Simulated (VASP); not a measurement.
# ZrH2Br (P6_3mc) in VASP: relaxation of cell and atoms with PBE

Aim: the relaxation of cell and atoms of ZrH2Br with PBE.

Program: VASP 6.6.1. These are calculated values, not measurements. Logs are shortened: lines on timing, memory, paths and dates and some standing lists are left out, and cuts for length are marked.

## (1) The cell of the first run

It takes space group P6_3mc (No. 186, hexagonal). Conventional cell: a = 3.517 Å, b = 3.517 Å, c = 9.863 Å, α = 90.00°, β = 90.00°, γ = 120.00°. Within 2.7 Å of Zr (site symmetry 3m) lie 6 H at 2.03 to 2.12 Å. H (site symmetry 3m) has 3 H at 2.11 Å and 3 Zr at 2.12 Å and 1 Br at 2.73 Å within 2.8 Å. Within 2.7 Å of H (site symmetry 3m) lie 3 Zr at 2.03 Å and 3 H at 2.11 Å. Br (site symmetry 3m) has 10 H at 2.73 to 3.44 Å and 4 Zr at 2.81 to 2.93 Å and 6 Br at 3.52 Å within 3.6 Å.

The cell was generated, and may not be a known phase.

## (2) Relaxation of cell and atoms, PBE

Contents of INCAR:

```
ALGO = Normal
EDIFF = 1E-6
EDIFFG = -0.01
ENCUT = 600
GGA = PE
IBRION = 2
ISIF = 3
ISMEAR = 0
LASPH = T
LCHARG = F
LREAL = F
LWAVE = F
NELM = 60
NSW = 100
PREC = Accurate
SIGMA = 0.1
```

Contents of KPOINTS:

```
k-points
0
Gamma
  12 12 4
```

Contents of POSCAR:

```
ZrH2Br
1.0
    3.5174652391      0.0000000000      0.0000000000
   -1.7587326196      3.0462142540      0.0000000000
    0.0000000000      0.0000000000      9.8630014224
Zr H Br
2 4 2
Direct
    0.6666666667      0.3333333333      0.7223606303
    0.3333333333      0.6666666667      0.2223606303
    0.6666666667      0.3333333333      0.2848311904
    0.0000000000      0.0000000000      0.7262206987
    0.0000000000      0.0000000000      0.2262206987
    0.3333333333      0.6666666667      0.7848311904
    0.6666666667      0.3333333333      0.0076474906
    0.3333333333      0.6666666667      0.5076474906
```

Potentials or basis: VASP PAW PBE potentials, release 64 (Zr_sv, H, Br).

Started as:

```console
cat potpaw_PBE.64/Zr_sv/POTCAR potpaw_PBE.64/H/POTCAR potpaw_PBE.64/Br/POTCAR > POTCAR
mpirun -np 1 vasp_std > vasp.out
```

OUTCAR:

```text
EDIFF = 1E-6
   EDIFFG = -0.01
   ENCUT = 600
   GGA = PE
   IBRION = 2
   ISIF = 3
   ISMEAR = 0
   LASPH = T
   LREAL = F
   NELM = 60
   NSW = 100
   PREC = Accurate

 ion  position               nearest neighbor table
   1  0.667  0.333  0.722-   4 2.03   4 2.03   4 2.03   6 2.12   6 2.12   6 2.12   7 2.81   8 2.93
                             8 2.93   8 2.93
   2  0.333  0.667  0.222-   5 2.03   5 2.03   5 2.03   3 2.12   3 2.12   3 2.12   8 2.81   7 2.93
                             7 2.93   7 2.93
   3  0.667  0.333  0.285-   2 2.12   2 2.12   2 2.12
   4  0.000  0.000  0.726-   1 2.03   1 2.03   1 2.03
   5  0.000  0.000  0.226-   2 2.03   2 2.03   2 2.03
   6  0.333  0.667  0.785-   1 2.12   1 2.12   1 2.12
   7  0.667  0.333  0.008-   1 2.81   2 2.93   2 2.93   2 2.93
   8  0.333  0.667  0.508-   2 2.81   1 2.93   1 2.93   1 2.93

  LATTYP: Found a hexagonal cell.
 ALAT       =     3.5174652391
 C/A-ratio  =     2.8040082139

  Lattice vectors:

 A1 = (   3.5174652391,   0.0000000000,   0.0000000000)
 A2 = (  -1.7587326196,   3.0462142540,   0.0000000000)
 A3 = (   0.0000000000,   0.0000000000,   9.8630014224)

Analysis of symmetry for initial positions (statically):
=====================================================================
 Subroutine PRICEL returns:
 Original cell was already a primitive cell.

 Routine SETGRP: Setting up the symmetry group for a
 hexagonal supercell.

 Subroutine GETGRP returns: Found 12 space group operations
 (whereof  6 operations were pure point group operations)
 out of a pool of 24 trial point group operations.

The static configuration has the point symmetry C_3v.
 The point group associated with its full space group is C_6v.

Analysis of symmetry for dynamics (positions and initial velocities):
=====================================================================
 Subroutine PRICEL returns:
 Original cell was already a primitive cell.

 Routine SETGRP: Setting up the symmetry group for a
 hexagonal supercell.

 Subroutine GETGRP returns: Found 12 space group operations
 (whereof  6 operations were pure point group operations)
 out of a pool of 24 trial point group operations.

The dynamic configuration has the point symmetry C_3v.
 The point group associated with its full space group is C_6v.

 Subroutine INISYM returns: Found 12 space group operations
 (whereof  6 operations are pure point group operations),
 and found     1 'primitive' translations

----------------------------------------------------------------------------------------

                                     Primitive cell

  volume of cell :     105.6816

  direct lattice vectors                    reciprocal lattice vectors
     3.517465239  0.000000000  0.000000000     0.284295631  0.164138159  0.000000000
    -1.758732620  3.046214254  0.000000000     0.000000000  0.328276318  0.000000000
     0.000000000  0.000000000  9.863001422     0.000000000  0.000000000  0.101389015

  length of vectors
     3.517465239  3.517465239  9.863001422     0.328276318  0.328276318  0.101389015

  position of ions in fractional coordinates (direct lattice)
     0.666666667  0.333333333  0.722360630
     0.333333333  0.666666667  0.222360630
     0.666666667  0.333333333  0.284831190
     0.000000000  0.000000000  0.726220699
     0.000000000  0.000000000  0.226220699
     0.333333333  0.666666667  0.784831190
     0.666666667  0.333333333  0.007647491
     0.333333333  0.666666667  0.507647491

  ion indices of the primitive-cell ions
   primitive index   ion index
                 1           1
                 2           2
                 3           3
                 4           4
                 5           5
                 6           6
                 7           7
                 8           8

----------------------------------------------------------------------------------------

 KPOINTS: k-points

Automatic generation of k-mesh.
 Grid dimensions read from file:
 generate k-points for:   12   12    4

 Generating k-lattice:

  Cartesian coordinates                     Fractional coordinates (reciprocal lattice)
     0.023691303  0.013678180  0.000000000     0.083333333 -0.000000000  0.000000000
     0.000000000  0.027356360  0.000000000     0.000000000  0.083333333  0.000000000
     0.000000000  0.000000000  0.025347254     0.000000000  0.000000000  0.250000000

  Length of vectors
     0.027356360  0.027356360  0.025347254

  Shift w.r.t. Gamma in fractional coordinates (k-lattice)
     0.000000000  0.000000000  0.000000000

 Subroutine IBZKPT returns following result:
 ===========================================

 Found     57 irreducible k-points:

 Following reciprocal coordinates:
            Coordinates               Weight
  0.000000  0.000000  0.000000      1.000000
  0.083333  0.000000  0.000000      6.000000
  0.166667  0.000000  0.000000      6.000000
  0.250000  0.000000  0.000000      6.000000
  0.333333  0.000000  0.000000      6.000000
  0.416667  0.000000  0.000000      6.000000
[... 16 lines left out ...]
  0.250000  0.000000  0.250000     12.000000
  0.333333  0.000000  0.250000     12.000000
 [... further k-points ...]
   k-points           NKPTS =     57   k-points in BZ     NKDIM =     57   number of bands    NBANDS=     26
   number of dos      NEDOS =    301   number of ions     NIONS =      8
   total plane-waves  NPLWV =  62720
   dimension x,y,z NGX =    28 NGY =   28 NGZ =   80
   dimension x,y,z NGXF=    56 NGYF=   56 NGZF=  160
   ions per type =               2   4   2
   NGX,Y,Z   is equivalent  to a cutoff of  13.23, 13.23, 13.48 a.u.
   NGXF,Y,Z  is equivalent  to a cutoff of  26.47, 26.47, 26.97 a.u.
 SYSTEM =  unknown system
   PREC   = accura    normal or accurate (medium, high low for compatibility)
   ISTART =      0    job   : 0-new  1-cont  2-samecut
   ICHARG =      2    charge: 1-file 2-atom 10-const
   ISPIN  =      1    spin polarized calculation?
   LNONCOLLINEAR =      F non collinear calculations
   LSORBIT =      F    spin-orbit coupling
   LASPH  =      T    aspherical Exc in radial PAW
   ENCUT  =  600.0 eV  44.10 Ry    6.64 a.u.   7.03  7.03 19.70*2*pi/ulx,y,z
   NELM   =     60;   NELMIN=  2; NELMDL= -5     # of ELM steps
   EDIFF  = 0.1E-05   stopping-criterion for ELM
   LREAL  =      F    real-space projection
   EDIFFG = -.1E-01   stopping-criterion for IOM
   NSW    =    100    number of steps for IOM
   IBRION =      2    ionic relax: 0-MD 1-quasi-New 2-CG
   NFREE  =      1    steps in history (QN), initial steepest desc. (CG)
   ISIF   =      3    stress and relaxation
   ISYM   =      2    0-nonsym 1-usesym 2-fastsym
   POTIM  = 0.5000    time-step for ionic-motion
   TEBEG  =    0.0;   TEEND  =   0.0 temperature during run
   PSTRESS=    0.0 pullay stress
   NELECT =      42.0000    total number of electrons
   NUPDOWN=      -1.0000    fix difference up-down
   EMIN   =  10.00;   EMAX   =-10.00  energy-range for DOS
   EFERMI =   0.00;   METHOD = LEGACY
   ISMEAR =     0;   SIGMA  =   0.10  broadening in eV -4-tet -1-fermi 0-gaus
   EFERMI_NEDOS =   21; number of points for ismear=-14 and -15
   IALGO  =     38    algorithm
   IMIX   =      4    mixing-type and parameters
     AMIX     =   0.40;   BMIX     =  1.00
     AMIX_MAG =   1.60;   BMIX_MAG =  1.00
  volume/ion in A,a.u.               =      13.21        89.15
  Fermi-wavevector in a.u.,A,eV,Ry     =   1.203626  2.274523 19.710964  1.448715
  Thomas-Fermi vector in A             =   2.339374
   LORBIT       =      0    0 simple, 1 ext, 2 COOP (PROOUT), +10 PAW based schemes
   GGA     = PE    functional components
   LHFCALC =     F    Hartree Fock is set to
   AEXX    =    0.0000 exact exchange contribution
   IVDW    =     0    specifies the selected vdW correction
   LEPSILON=     F    determine dielectric tensor
   LRPA    =     F    only Hartree local field effects (RPA)
 conjugate gradient relaxation of ions
 non-spin polarized calculation
 Gauss-broadening in eV      SIGMA  =   0.10
  energy-cutoff  :      600.00
  volume of cell :      105.68
 maximum number of plane-waves:      3561
   NGX = 15   NGY = 15   NGZ = 39

--------------------------------------- Ionic step        1  -------------------------------------------

 number of electron      41.9999997 magnetization

 Free energy of the ion-electron system (eV)
  ---------------------------------------------------
  ext. energy  EPLUGINS =         0.00000000
  ---------------------------------------------------
  free energy    TOTEN  =       -38.34179433 eV

  energy without entropy =      -38.32668901  energy(sigma->0) =      -38.33424167

------------------------ aborting loop because EDIFF is reached ----------------------------------------

  FORCE on cell =-STRESS in cart. coord.  units (eV):
  Direction    XX          YY          ZZ          XY          YZ          ZX
  --------------------------------------------------------------------------------------
  -------------------------------------------------------------------------------------
  Total       -0.4219419     -0.4219419      0.7726899      0.0000000     -0.0000000      0.0000000
  in kB       -6.3968163     -6.3968163     11.7143030      0.0000000     -0.0000000      0.0000000
  external PRESSURE =      -0.3597765 kB  Pullay stress =       0.0000000 kB
[... 237 lines left out ...]
  energy  without entropy=      -38.3327881093  energy(sigma->0) =      -38.34013666

--------------------------------------- Ionic step        7  -------------------------------------------

 number of electron      41.9999996 magnetization

 Free energy of the ion-electron system (eV)
  ---------------------------------------------------
  ext. energy  EPLUGINS =         0.00000000
  ---------------------------------------------------
  free energy    TOTEN  =       -38.34757181 eV

  energy without entropy =      -38.33317477  energy(sigma->0) =      -38.34037329

 E-fermi :   7.1407     XC(G=0): -10.3112

 val. band max:        7.1390565221   @ k =   0.5000   0.0000   0.2500
 cond. band min:       7.1606269081   @ k =   0.3333   0.1667   0.0000
 fundamental gap:      0.0215703860
 Fermi energy:         7.1407217670

 k-point     1 :       0.0000    0.0000    0.0000
  band No.  band energies     occupation
      1     -43.0837      2.00000
      2     -43.0836      2.00000
      3     -21.2917      2.00000
      4     -21.2713      2.00000
      5     -20.8888      2.00000
      6     -20.8888      2.00000
[... 685 lines left out ...]
     25       8.6036      0.00000
     26       8.9796      0.00000

 [... further k-points ...]

------------------------ aborting loop because EDIFF is reached ----------------------------------------

  FORCE on cell =-STRESS in cart. coord.  units (eV):
  Direction    XX          YY          ZZ          XY          YZ          ZX
  --------------------------------------------------------------------------------------
  -------------------------------------------------------------------------------------
  Total       -0.0111485     -0.0111485      0.0078408      0.0000000      0.0000000      0.0000000
  in kB       -0.1687817     -0.1687817      0.1187058      0.0000000      0.0000000      0.0000000
  external PRESSURE =      -0.0729525 kB  Pullay stress =       0.0000000 kB
[... 23 lines left out ...]
  FREE ENERGIE OF THE ION-ELECTRON SYSTEM (eV)
  ---------------------------------------------------
  free  energy   TOTEN  =       -38.3475718059 eV

  energy  without entropy=      -38.3331747721  energy(sigma->0) =      -38.34037329

 reached required accuracy - stopping structural energy minimisation
```

It took 7.6 min on 1 thread of Intel Xeon Platinum 8488C (Sapphire Rapids), shared host; peak memory 0.37 GiB.

Results:

* Free energy: -38.3476 eV
* Relaxed volume: 13.23 Å³/atom
* Relaxed cell: a = 3.509 Å, b = 3.509 Å, c = 9.926 Å, α = 90.00°, β = 90.00°, γ = 120.00°
* Space group after relaxing (to 0.1 Å): P6_3mc (No. 186)
* Energy gained by relaxing: 0.7 meV/atom
* Ionic steps: 7
* Pressure after relaxing: 0.0 GPa
* Largest force after relaxing: 0.007 eV/Å
* Band gap on the k mesh: zero (bands 21 and 22 overlap by 0.95 eV)

Forces in eV/Å, atoms in the order of the input:
```
Zr   0.000  0.000 -0.005
Zr   0.000  0.000 -0.005
H    0.000  0.000 -0.007
H    0.000  0.000  0.006
H    0.000  0.000  0.006
H    0.000  0.000 -0.007
Br   0.000  0.000  0.007
Br   0.000  0.000  0.007
```

Step by step:
```
step  energy change (eV)  largest force (eV/Å)  pressure (GPa)  volume (Å³)
   1              0.0000                0.0985           -0.04       105.68
   2             -0.0049                0.0442            0.08       105.63
   3             -0.0054                0.0228            0.14       105.61
   4             -0.0056                0.0185            0.00       105.80
   5             -0.0056                0.0174           -0.07       105.89
   6             -0.0057                0.0141           -0.06       105.87
   7             -0.0058                0.0066           -0.01       105.83
```

Final structure:
```
Zr H Br
1.0
     3.50873    0.00000    0.00000
    -1.75437    3.03865    0.00000
     0.00000    0.00000    9.92590
Zr H Br
2 4 2
Direct
  0.66667 0.33333 0.72375
  0.33333 0.66667 0.22375
  0.66667 0.33333 0.28424
  0.00000 0.00000 0.72641
  0.00000 0.00000 0.22641
  0.33333 0.66667 0.78424
  0.66667 0.33333 0.00666
  0.33333 0.66667 0.50666
```

Levels at points of the mesh, in eV from the Fermi level:
| k point | band 18 | band 19 | band 20 | band 21 | band 22 | band 23 | band 24 | band 25 |
| --- | --- | --- | --- | --- | --- | --- | --- | --- |
| (0.00, 0.00, 0.00) | -3.27 | -1.19 | -0.93 | -0.57 | -0.57 | -0.43 | -0.43 | 1.11 |
| (0.50, 0.00, 0.00) | -4.31 | -4.29 | -4.00 | -0.23 | 0.13 | 0.62 | 1.84 | 2.29 |
| (0.00, 0.00, 0.50) | -3.37 | -1.06 | -1.06 | -0.51 | -0.51 | -0.51 | -0.51 | 1.25 |
| (0.50, 0.00, 0.50) | -4.53 | -4.16 | -4.16 | 0.36 | 0.36 | 1.18 | 1.18 | 1.74 |

The gap in the log of VASP goes by the Fermi energy; the results here count the filled bands.